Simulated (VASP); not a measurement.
# BaTe (I4/mmm) in VASP: notebook, part 2 of 2

VASP 6.6.1.

**5. Single point, PBE (biaxial strain in the a-b plane: +4.5 %, then relaxed in part)**

INCAR reads:

```
SYSTEM = BaTe
  ALGO = Normal
  EDIFF = 1E-6
  ENCUT = 520
  GGA = PE
  ISIF = 2
  ISMEAR = 0
  LASPH = .TRUE.
  LCHARG = .FALSE.
  LREAL = .FALSE.
  LWAVE = .FALSE.
  NBANDS = 24
  NELM = 100
  PREC = Accurate
  SIGMA = 0.02
```

KPOINTS reads:

```
k-points
0
G
  6 6 4
  0 0 0
```

POSCAR reads:

```
BaTe
1.0
    3.6922868733      3.6922868733      0.0000000000
   -3.6922868733      3.6922868733      0.0000000000
    0.0000000000      0.0000000000      6.9761635332
Ba Te
2 2
Direct
    0.0000000000      0.0000000000      0.0000000000
    0.5000000000      0.5000000000      0.5000000000
    0.5000000000      0.5000000000      0.0000000000
    0.0000000000      0.0000000000      0.5000000000
```

Potentials or basis: VASP PAW PBE potentials, release 64 (Ba_sv, Te).

The run is started by

```bash
$ cat potpaw_PBE.64/Ba_sv/POTCAR potpaw_PBE.64/Te/POTCAR > POTCAR
$ mpirun -np 1 vasp_std > vasp.out
```

OUTCAR:

```text
SYSTEM = BaTe
   EDIFF = 1E-6
   ENCUT = 520
   GGA = PE
   ISIF = 2
   ISMEAR = 0
   LASPH = .TRUE.
   LREAL = .FALSE.
   NELM = 100
   PREC = Accurate

 ion  position               nearest neighbor table
   1  0.000  0.000  0.000-   4 3.49   4 3.49   3 3.69   3 3.69   3 3.69   3 3.69
   2  0.500  0.500  0.500-   3 3.49   3 3.49   4 3.69   4 3.69   4 3.69   4 3.69
   3  0.500  0.500  0.000-   2 3.49   2 3.49   1 3.69   1 3.69   1 3.69   1 3.69
   4  0.000  0.000  0.500-   1 3.49   1 3.49   2 3.69   2 3.69   2 3.69   2 3.69

[... 861 lines left out ...]

 [... further k-points ...]
[... 5 lines left out ...]
  --------------------------------------------------------------------------------------
  -------------------------------------------------------------------------------------
  Total       -2.6861978     -2.6861978      0.4353061      0.0000000      0.0000000      0.0000000
  in kB      -22.6261701    -22.6261701      3.6666361      0.0000000      0.0000000      0.0000000
  external PRESSURE =     -13.8619014 kB  Pullay stress =       0.0000000 kB

 VOLUME and BASIS-vectors are now :
 -----------------------------------------------------------------------------
  energy-cutoff  :      520.00
  volume of cell :      190.21
      direct lattice vectors                 reciprocal lattice vectors
     3.692286873  3.692286873  0.000000000     0.135417430  0.135417430  0.000000000
    -3.692286873  3.692286873  0.000000000    -0.135417430  0.135417430  0.000000000
     0.000000000  0.000000000  6.976163533     0.000000000  0.000000000  0.143345264

 POSITION                                       TOTAL-FORCE (eV/Angst)
 -----------------------------------------------------------------------------------
      0.00000      0.00000      0.00000        -0.000000      0.000000     -0.000000
      0.00000      3.69229      3.48808         0.000000     -0.000000      0.000000
      0.00000      3.69229      0.00000        -0.000000     -0.000000      0.000000
      0.00000      0.00000      3.48808         0.000000      0.000000     -0.000000
 -----------------------------------------------------------------------------------
    total drift:                                0.000000     -0.000000     -0.000000

  FREE ENERGIE OF THE ION-ELECTRON SYSTEM (eV)
  ---------------------------------------------------
  free  energy   TOTEN  =       -17.1377756613 eV

  energy  without entropy=      -17.1377756613  energy(sigma->0) =      -17.13777566
```

OSZICAR:

```text
N       E                     dE             d eps       ncg     rms          rms(c)
DAV:   1     0.204218913740E+03    0.20422E+03   -0.12221E+04  1440   0.109E+03
DAV:   2    -0.578178957141E+00   -0.20480E+03   -0.19307E+03  1928   0.193E+02
DAV:   3    -0.166493986667E+02   -0.16071E+02   -0.15978E+02  1888   0.604E+01
DAV:   4    -0.174046935044E+02   -0.75529E+00   -0.75465E+00  2344   0.107E+01
DAV:   5    -0.174118940338E+02   -0.72005E-02   -0.72001E-02  1704   0.125E+00    0.473E+00
DAV:   6    -0.171175170124E+02    0.29438E+00   -0.56196E-01  1920   0.247E+00    0.318E+00
DAV:   7    -0.171223502059E+02   -0.48332E-02   -0.41447E-01  1960   0.244E+00    0.118E+00
DAV:   8    -0.171347488054E+02   -0.12399E-01   -0.47274E-02  1768   0.979E-01    0.200E-01
DAV:   9    -0.171365978316E+02   -0.18490E-02   -0.37800E-03  1872   0.318E-01    0.110E-01
DAV:  10    -0.171374931571E+02   -0.89533E-03   -0.68003E-04  1848   0.127E-01    0.378E-02
DAV:  11    -0.171377698359E+02   -0.27668E-03   -0.40534E-04  1744   0.103E-01    0.102E-02
DAV:  12    -0.171377752210E+02   -0.53851E-05   -0.20063E-05  2216   0.168E-02    0.864E-03
DAV:  13    -0.171377756613E+02   -0.44028E-06   -0.20985E-06  1576   0.593E-03
   1 F= -.17137776E+02 E0= -.17137776E+02  d E =-.172788E-30
```

Run time: 3.4 min. Hardware: 1 thread of Intel Xeon 8259CL, shared host; peak memory 0.35 GiB.

Results:

| Quantity | Value |
| --- | --- |
| Free energy | -17.1378 eV |
| Pressure | -1.4 GPa |
| Band gap on the k mesh | 1.64 eV |

Levels at points of the mesh, in eV from the valence-band top:
```
           k point  band 13  band 14  band 15  band 16  band 17  band 18  band 19  band 20
(0.00, 0.00, 0.00)    -0.53    -0.10    -0.10     0.00     1.64     2.38     2.80     2.80
(0.50, 0.00, 0.00)    -0.92    -0.92    -0.65    -0.65     3.52     3.52     3.80     3.80
(0.50, 0.50, 0.00)    -0.42    -0.42    -0.37    -0.37     1.65     1.65     3.92     3.92
(0.00, 0.00, 0.50)    -0.44    -0.44    -0.44    -0.44     2.22     2.22     3.18     3.18
(0.50, 0.00, 0.50)    -1.03    -1.03    -1.00    -1.00     3.96     3.96     4.41     4.41
(0.50, 0.50, 0.50)    -1.00    -1.00    -1.00    -1.00     3.62     3.62     3.62     3.62
```

Caveat: the cell differs from its parent crystal (biaxial strain in the a-b plane: +4.5 %, then relaxed in part); spin-orbit coupling is left out, which moves the levels of the heavy elements. A k mesh can miss the band edges.

**6. Single point, PBE**

This run uses another cell than the first one, of 47.55 Å³/atom.

INCAR reads:

```
  PREC = Accurate
  ENCUT = 520
  EDIFF = 1E-6
  ISMEAR = 0
  SIGMA = 0.02
  LREAL = F
  LASPH = T
  NELM = 60
  ALGO = Normal
  ISIF = 2
  LWAVE = F
  LCHARG = F
  GGA = PE
  NBANDS = 24
```

KPOINTS reads:

```
Automatic mesh
0
Gamma
  6 6 4
```

POSCAR is that of step 5.

Potentials or basis: VASP PAW PBE potentials, release 64 (Ba_sv, Te).

The run is started by

```bash
$ cat potpaw_PBE.64/Ba_sv/POTCAR potpaw_PBE.64/Te/POTCAR > POTCAR
$ mpirun -np 1 vasp_std > vasp.out
```

Wall time 3.4 min (1 thread of Intel Xeon 8259CL, shared host); peak memory 0.35 GiB.

The run converged. Its results:

```yaml
Free_energy: -17.1378 eV
Pressure: -1.4 GPa
Band_gap_on_the_k_mesh: 1.64 eV
```

Stress tensor (GPa, compression positive):
```
-2.26  0.00  0.00
 0.00 -2.26  0.00
 0.00  0.00  0.37
```

Levels at points of the mesh, in eV from the valence-band top:
```csv
k point,band 12,band 13,band 14,band 15,band 16,band 17,band 18,band 19,band 20,band 21
"(0.00, 0.00, 0.00)",-0.53,-0.53,-0.10,-0.10,0.00,1.64,2.38,2.80,2.80,3.11
"(0.50, 0.00, 0.00)",-1.61,-0.92,-0.92,-0.65,-0.65,3.52,3.52,3.80,3.80,4.15
"(0.50, 0.50, 0.00)",-1.21,-0.42,-0.42,-0.37,-0.37,1.65,1.65,3.92,3.92,4.40
"(0.00, 0.00, 0.50)",-1.49,-0.44,-0.44,-0.44,-0.44,2.22,2.22,3.18,3.18,3.72
"(0.50, 0.00, 0.50)",-2.05,-1.03,-1.03,-1.00,-1.00,3.96,3.96,4.41,4.41,4.57
"(0.50, 0.50, 0.50)",-1.31,-1.00,-1.00,-1.00,-1.00,3.62,3.62,3.62,3.62,4.30
```

Caveat: spin-orbit coupling is left out, which moves the levels of the heavy elements. A k mesh can miss the band edges.

**7. The runs side by side**

| cell | gap on the mesh (eV) | pressure (GPa) |
| --- | --- | --- |
| a = 5.147, b = 5.147, c = 6.939 Å, 4 atoms | 1.59 | -0.7 |
| a = 5.147, b = 5.147, c = 7.005 Å, 4 atoms | 1.62 | -0.9 |
| a = 5.222, b = 5.222, c = 6.876 Å, 4 atoms | 1.59 | -0.9 |
| a = 5.222, b = 5.222, c = 6.976 Å, 4 atoms | 1.64 | -1.4 |

Alike in all rows: task single point; level PBE; potentials or basis VASP PAW PBE potentials, release 64 (Ba_sv, Te); no spin polarisation; k mesh 6 × 6 × 4; cutoff (eV) 520; smearing gaussian 0.02 eV.

Caveats: spin-orbit coupling is left out, which moves the levels of the heavy elements.

Total energies depend on the potentials used, so only differences within one code and one set of settings carry meaning.
